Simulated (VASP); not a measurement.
# WSe2 in VASP: a series of runs

The runs below take WSe2 through single point, with PBE+D3(BJ).

Everything below comes from runs of VASP 6.6.1. Logs are shortened: lines on timing, memory, paths and dates and some standing lists are left out, and cuts for length are marked.

## Step 1: The cell of the first run

The cell holds a slab with vacuum, 6 atoms: a = 3.244 Å, b = 3.244 Å, c = 24.456 Å, α = 90.00°, β = 90.00°, γ = 120.00°.

## Step 2: Single point, PBE+D3(BJ)

File INCAR:

```
SYSTEM = WSe2
  ALGO = Normal
  DIPOL = 0.5 0.5 0.420
  EDIFF = 1E-6
  ENCUT = 400
  GGA = PE
  GGA_COMPAT = .False.
  IDIPOL = 3
  ISIF = 2
  ISMEAR = 0
  IVDW = 12
  LASPH = .True.
  LCHARG = .True.
  LDIPOL = .True.
  LELF = .True.
  LREAL = .False.
  LVACPOTAV = .True.
  LVHAR = .True.
  LWAVE = .False.
  NBANDS = 35
  NELM = 120
  NELMDL = -8
  PREC = Accurate
  SIGMA = 0.1
```

File KPOINTS:

```
k-points
0
Gamma
  12 12 1
  0 0 0
```

File POSCAR:

```
WSe2
1.0
    3.2437854549      0.0000000000      0.0000000000
   -1.6218927274      2.8092006084      0.0000000000
    0.0000000000      0.0000000000     24.4564927163
W Se
2 4
Direct
    0.0000000000      0.0000000000      0.2551111172
   -0.3333333333      0.3333333333      0.5858309163
    0.3333333333      0.6666666667      0.3262220160
    0.6666666667      0.3333333333      0.1840002184
    0.0000000000      1.0000000000      0.6569418151
    0.3333333333      0.6666666667      0.5147200175
```

Potentials or basis: VASP PAW PBE potentials, release 64 (W_sv, Se).

Launch:

```
> cat potpaw_PBE.64/W_sv/POTCAR potpaw_PBE.64/Se/POTCAR > POTCAR
> mpirun -np 1 vasp_std > vasp.out
```

OUTCAR:

```text
SYSTEM = WSe2
   EDIFF = 1E-6
   ENCUT = 400
   GGA = PE
   ISIF = 2
   ISMEAR = 0
   IVDW = 12
   LASPH = .True.
   LREAL = .False.
   NELM = 120
   NELMDL = -8
   PREC = Accurate
 IVDW          = 12

 ion  position               nearest neighbor table
   1  0.000  0.000  0.255-   3 2.56   4 2.56   4 2.56   3 2.56   4 2.56   3 2.56
   2  0.667  0.333  0.586-   5 2.56   6 2.56   6 2.56   5 2.56   5 2.56   6 2.56
   3  0.333  0.667  0.326-   1 2.56   1 2.56   1 2.56
   4  0.667  0.333  0.184-   1 2.56   1 2.56   1 2.56
   5  0.000  0.000  0.657-   2 2.56   2 2.56   2 2.56
   6  0.333  0.667  0.515-   2 2.56   2 2.56   2 2.56

  LATTYP: Found a hexagonal cell.
 ALAT       =     3.2437854549
 C/A-ratio  =     7.5394914541

  Lattice vectors:

 A1 = (   3.2437854549,   0.0000000000,   0.0000000000)
 A2 = (  -1.6218927274,   2.8092006084,   0.0000000000)
 A3 = (   0.0000000000,   0.0000000000,  24.4564927163)

Analysis of symmetry for initial positions (statically):
=====================================================================
 Subroutine PRICEL returns:
 Original cell was already a primitive cell.

 Routine SETGRP: Setting up the symmetry group for a
 hexagonal supercell.

 Subroutine GETGRP returns: Found 12 space group operations
 (whereof  6 operations were pure point group operations)
 out of a pool of 24 trial point group operations.

The static configuration has the point symmetry C_3v.
 The point group associated with its full space group is D_3d.

Analysis of symmetry for dynamics (positions and initial velocities):
=====================================================================
 Subroutine PRICEL returns:
 Original cell was already a primitive cell.

 Routine SETGRP: Setting up the symmetry group for a
 hexagonal supercell.

 Subroutine GETGRP returns: Found 12 space group operations
 (whereof  6 operations were pure point group operations)
 out of a pool of 24 trial point group operations.

The dynamic configuration has the point symmetry C_3v.
 The point group associated with its full space group is D_3d.

 Subroutine INISYM returns: Found 12 space group operations
 (whereof  6 operations are pure point group operations),
 and found     1 'primitive' translations

----------------------------------------------------------------------------------------

                                     Primitive cell

  volume of cell :     222.8584

  direct lattice vectors                    reciprocal lattice vectors
     3.243785455  0.000000000  0.000000000     0.308281794  0.177986577  0.000000000
    -1.621892727  2.809200608  0.000000000     0.000000000  0.355973154  0.000000000
     0.000000000  0.000000000 24.456492716     0.000000000  0.000000000  0.040888937

  length of vectors
     3.243785455  3.243785455 24.456492716     0.355973154  0.355973154  0.040888937

  position of ions in fractional coordinates (direct lattice)
     0.000000000  0.000000000  0.255111117
     0.666666667  0.333333333  0.585830916
     0.333333333  0.666666667  0.326222016
     0.666666667  0.333333333  0.184000218
     0.000000000  0.000000000  0.656941815
     0.333333333  0.666666667  0.514720017

  ion indices of the primitive-cell ions
   primitive index   ion index
                 1           1
                 2           2
                 3           3
                 4           4
                 5           5
                 6           6

----------------------------------------------------------------------------------------

 KPOINTS: k-points

Automatic generation of k-mesh.
 Grid dimensions read from file:
 generate k-points for:   12   12    1

 Generating k-lattice:

  Cartesian coordinates                     Fractional coordinates (reciprocal lattice)
     0.025690150  0.014832215  0.000000000     0.083333333  0.000000000  0.000000000
     0.000000000  0.029664429  0.000000000     0.000000000  0.083333333  0.000000000
     0.000000000  0.000000000  0.040888937     0.000000000  0.000000000  1.000000000

  Length of vectors
     0.029664429  0.029664429  0.040888937

  Shift w.r.t. Gamma in fractional coordinates (k-lattice)
     0.000000000  0.000000000  0.000000000

 Subroutine IBZKPT returns following result:
 ===========================================

 Found     19 irreducible k-points:

 Following reciprocal coordinates:
            Coordinates               Weight
  0.000000  0.000000  0.000000      1.000000
  0.083333 -0.000000  0.000000      6.000000
  0.166667  0.000000  0.000000      6.000000
  0.250000  0.000000  0.000000      6.000000
  0.333333  0.000000  0.000000      6.000000
  0.416667  0.000000  0.000000      6.000000
[... 11 lines left out ...]
  0.333333  0.250000  0.000000     12.000000
  0.333333  0.333333  0.000000      2.000000
   k-points           NKPTS =     19   k-points in BZ     NKDIM =     19   number of bands    NBANDS=     35
   number of dos      NEDOS =    301   number of ions     NIONS =      6
   total plane-waves  NPLWV =  92160
   dimension x,y,z NGX =    24 NGY =   24 NGZ =  160
   dimension x,y,z NGXF=    48 NGYF=   48 NGZF=  320
   ions per type =               2   4
   NGX,Y,Z   is equivalent  to a cutoff of  12.30, 12.30, 10.88 a.u.
   NGXF,Y,Z  is equivalent  to a cutoff of  24.60, 24.60, 21.75 a.u.
 SYSTEM =  WSe2
   PREC   = accura    normal or accurate (medium, high low for compatibility)
   ISTART =      0    job   : 0-new  1-cont  2-samecut
   ICHARG =      2    charge: 1-file 2-atom 10-const
   ISPIN  =      1    spin polarized calculation?
   LNONCOLLINEAR =      F non collinear calculations
   LSORBIT =      F    spin-orbit coupling
   LASPH  =      T    aspherical Exc in radial PAW
   ENCUT  =  400.0 eV  29.40 Ry    5.42 a.u.   5.29  5.29 39.88*2*pi/ulx,y,z
   NELM   =    120;   NELMIN=  2; NELMDL= -8     # of ELM steps
   EDIFF  = 0.1E-05   stopping-criterion for ELM
   LREAL  =      F    real-space projection
   EDIFFG = 0.1E-04   stopping-criterion for IOM
   NSW    =      0    number of steps for IOM
   IBRION =     -1    ionic relax: 0-MD 1-quasi-New 2-CG
   NFREE  =      0    steps in history (QN), initial steepest desc. (CG)
   ISIF   =      2    stress and relaxation
   ISYM   =      2    0-nonsym 1-usesym 2-fastsym
   POTIM  = 0.5000    time-step for ionic-motion
   TEBEG  =    0.0;   TEEND  =   0.0 temperature during run
   PSTRESS=    0.0 pullay stress
   NELECT =      52.0000    total number of electrons
   NUPDOWN=      -1.0000    fix difference up-down
   EMIN   =  10.00;   EMAX   =-10.00  energy-range for DOS
   EFERMI =   0.00;   METHOD = LEGACY
   ISMEAR =     0;   SIGMA  =   0.10  broadening in eV -4-tet -1-fermi 0-gaus
   EFERMI_NEDOS =   21; number of points for ismear=-14 and -15
   IALGO  =     38    algorithm
   IMIX   =      4    mixing-type and parameters
     AMIX     =   0.40;   BMIX     =  1.00
     AMIX_MAG =   1.60;   BMIX_MAG =  1.00
  volume/ion in A,a.u.               =      37.14       250.65
  Fermi-wavevector in a.u.,A,eV,Ry     =   1.007859  1.904577 13.820511  1.015779
  Thomas-Fermi vector in A             =   2.140690
   LORBIT       =      0    0 simple, 1 ext, 2 COOP (PROOUT), +10 PAW based schemes
   GGA     = PE    functional components
   LHFCALC =     F    Hartree Fock is set to
   AEXX    =    0.0000 exact exchange contribution
   IVDW    =    12    specifies the selected vdW correction
   LEPSILON=     F    determine dielectric tensor
   LRPA    =     F    only Hartree local field effects (RPA)
 non-spin polarized calculation
 Gauss-broadening in eV      SIGMA  =   0.10
  energy-cutoff  :      400.00
  volume of cell :      222.86
 maximum number of plane-waves:      4073
 NGX is ok and might be reduce to    24
   NGX = 11   NGY = 11   NGZ = 79

 dipolmoment           0.000000      0.000000      0.000080 electrons x Angstroem

 number of electron      52.0000002 magnetization

 dipolmoment           0.000000      0.000000     -0.000002 electrons x Angstroem

 Free energy of the ion-electron system (eV)
  ---------------------------------------------------
  ext. energy  EPLUGINS =         0.00000000
  ---------------------------------------------------
  free energy    TOTEN  =       -41.67146795 eV

  energy without entropy =      -41.66033335  energy(sigma->0) =      -41.66590065

 E-fermi :   1.7127     XC(G=0):  -6.4684

 val. band max:        1.7123179670   @ k =   0.1667   0.1667   0.0000
 cond. band min:       1.7767712761   @ k =   0.2500   0.2500   0.0000
 fundamental gap:      0.0644533090
 Fermi energy:         1.7127425339

 k-point     1 :       0.0000    0.0000    0.0000
  band No.  band energies     occupation
      1     -73.0965      2.00000
      2     -73.0965      2.00000
      3     -37.2873      2.00000
      4     -37.2873      2.00000
      5     -37.2214      2.00000
      6     -37.2214      2.00000
[... 27 lines left out ...]
     34       5.2314      0.00000
     35       5.2865      0.00000

 k-point     2 :       0.0833   -0.0000    0.0000
  band No.  band energies     occupation
      1     -73.0957      2.00000
      2     -73.0957      2.00000
      3     -37.2840      2.00000
      4     -37.2840      2.00000
      5     -37.2393      2.00000
      6     -37.2393      2.00000
[... 27 lines left out ...]
     34       5.1599      0.00000
     35       5.5098      0.00000

 k-point     3 :       0.1667    0.0000    0.0000
  band No.  band energies     occupation
      1     -73.0934      2.00000
      2     -73.0934      2.00000
      3     -37.2881      2.00000
      4     -37.2881      2.00000
      5     -37.2748      2.00000
      6     -37.2747      2.00000
[... 27 lines left out ...]
     34       5.0810      0.00000
     35       5.9655      0.00000
[... 533 lines left out ...]
 k-point    18 :       0.3333    0.2500    0.0000
  band No.  band energies     occupation
      1     -73.0829      2.00000
      2     -73.0828      2.00000
      3     -37.4363      2.00000
      4     -37.4363      2.00000
      5     -37.3616      2.00000
      6     -37.3616      2.00000
[... 27 lines left out ...]
     34       5.5744      0.00000
     35       6.7909      0.00000

 k-point    19 :       0.3333    0.3333    0.0000
  band No.  band energies     occupation
      1     -73.0824      2.00000
      2     -73.0824      2.00000
      3     -37.4044      2.00000
      4     -37.4044      2.00000
      5     -37.4044      2.00000
      6     -37.4044      2.00000
[... 27 lines left out ...]
     34       5.1322      0.00000
     35       6.4735      0.00000

------------------------ aborting loop because EDIFF is reached ----------------------------------------

 Edisp (eV)   -2.20141

 E8    (eV) :    -1.0168

  FORCE on cell =-STRESS in cart. coord.  units (eV):
  Direction    XX          YY          ZZ          XY          YZ          ZX
  --------------------------------------------------------------------------------------
  -------------------------------------------------------------------------------------
  Total       0.01827     0.01827    -0.33618     0.00000     0.00000     0.00000
  in kB       0.13133     0.13133    -2.41689     0.00000     0.00000     0.00000
  external pressure =       -0.72 kB  Pullay stress =        0.00 kB

 VOLUME and BASIS-vectors are now :
 -----------------------------------------------------------------------------
  energy-cutoff  :      400.00
  volume of cell :      222.86
      direct lattice vectors                 reciprocal lattice vectors
     3.243785455  0.000000000  0.000000000     0.308281794  0.177986577  0.000000000
    -1.621892727  2.809200608  0.000000000     0.000000000  0.355973154  0.000000000
     0.000000000  0.000000000 24.456492716     0.000000000  0.000000000  0.040888937

 POSITION                                       TOTAL-FORCE (eV/Angst)
 -----------------------------------------------------------------------------------
      0.00000      0.00000      6.23912         0.000000     -0.000000      0.023073
      1.62189      0.93640     14.32737        -0.000000     -0.000000     -0.023073
     -0.00000      1.87280      7.97825         0.000000      0.000000      0.113438
      1.62189      0.93640      4.50000        -0.000000      0.000000     -0.039884
      0.00000      0.00000     16.06649         0.000000     -0.000000      0.039884
     -0.00000      1.87280     12.58825        -0.000000     -0.000000     -0.113438
 -----------------------------------------------------------------------------------
    total drift:                               -0.000000      0.000000     -0.000017

  FREE ENERGIE OF THE ION-ELECTRON SYSTEM (eV)
  ---------------------------------------------------
  free  energy   TOTEN  =       -43.8728748954 eV

  energy  without entropy=      -43.8617402942  energy(sigma->0) =      -43.86730759

 vacuum level on the upper side and lower side of the slab         6.048         6.048
```

It took 3.1 min on 1 thread of Intel Xeon (Emerald Rapids), shared host; peak memory 0.34 GiB.

Results:

```
Free energy                : -43.8729 eV
Largest force              : 0.113 eV/Å
Band gap on the k mesh     : zero (bands 26 and 27 overlap by 0.38 eV)
Dispersion energy per atom : -0.367 eV
```

Forces on the atoms (eV/Å):
```
W    0.000  0.000  0.023
W    0.000  0.000 -0.023
Se   0.000  0.000  0.113
Se   0.000  0.000 -0.040
Se   0.000  0.000  0.040
Se   0.000  0.000 -0.113
```

Caveat: spin-orbit coupling is left out, which moves the levels of the heavy elements.

## Step 3: Single point, PBE+D3(BJ) (layers slid over each other)

File INCAR:

```
ALGO = Normal
DIPOL = 0.5 0.5 0.384
EDIFF = 1E-6
ENCUT = 400
GGA = PE
GGA_COMPAT = F
IDIPOL = 3
ISIF = 2
ISMEAR = 0
IVDW = 12
LASPH = T
LCHARG = F
LDIPOL = T
LREAL = F
LWAVE = F
NBANDS = 35
NELM = 120
NELMDL = -8
PREC = Accurate
SIGMA = 0.1
```

File KPOINTS:

```
k-points
0
Gamma
  12 12 1
```

File POSCAR:

```
WSe2
1.0
    3.2437854549      0.0000000000      0.0000000000
   -1.6218927274      2.8092006084      0.0000000000
    0.0000000000      0.0000000000     24.4564927163
W Se
2 4
Direct
    0.0000000000      0.0000000000      0.2551111172
    0.0000000000      0.0000000000      0.5122308289
    0.3333333333      0.6666666667      0.3262220160
    0.6666666667      0.3333333333      0.1840002184
    0.3333333333      0.6666666667      0.5833417278
    0.6666666667      0.3333333333      0.4411199301
```

Potentials or basis: VASP PAW PBE potentials, release 64 (W_sv, Se).

Launch:

```
> cat potpaw_PBE.64/W_sv/POTCAR potpaw_PBE.64/Se/POTCAR > POTCAR
> mpirun -np 1 vasp_std > vasp.out
```

Run time: 2.7 min. Hardware: 1 thread of Intel Xeon 8481C, shared host; peak memory 0.34 GiB.

It converged, with:

```
Free energy                : -44.0419 eV
Largest force              : 0.249 eV/Å
Band gap on the k mesh     : zero (bands 26 and 27 overlap by 0.16 eV)
Dispersion energy per atom : -0.417 eV
```

Forces on the atoms (eV/Å):
```
W    0.000  0.000  0.096
W    0.000  0.000 -0.096
Se   0.000  0.000 -0.249
Se   0.000  0.000  0.007
Se   0.000  0.000 -0.007
Se   0.000  0.000  0.249
```

Levels at points of the mesh, in eV from the Fermi level:
```tsv
k point	band 22	band 23	band 24	band 25	band 26	band 27	band 28	band 29	band 30	band 31
(0.00, 0.00, 0.00)	-0.69	-0.59	-0.59	-0.58	-0.58	0.31	0.31	0.45	0.45	3.34
(0.50, 0.00, 0.00)	-2.84	-2.50	-2.15	-1.51	-1.24	1.72	1.72	1.79	2.08	3.23
```

Caveat: the cell differs from its parent crystal (layers slid over each other); spin-orbit coupling is left out, which moves the levels of the heavy elements.

The gap in the log of VASP goes by the Fermi energy; the results here count the filled bands.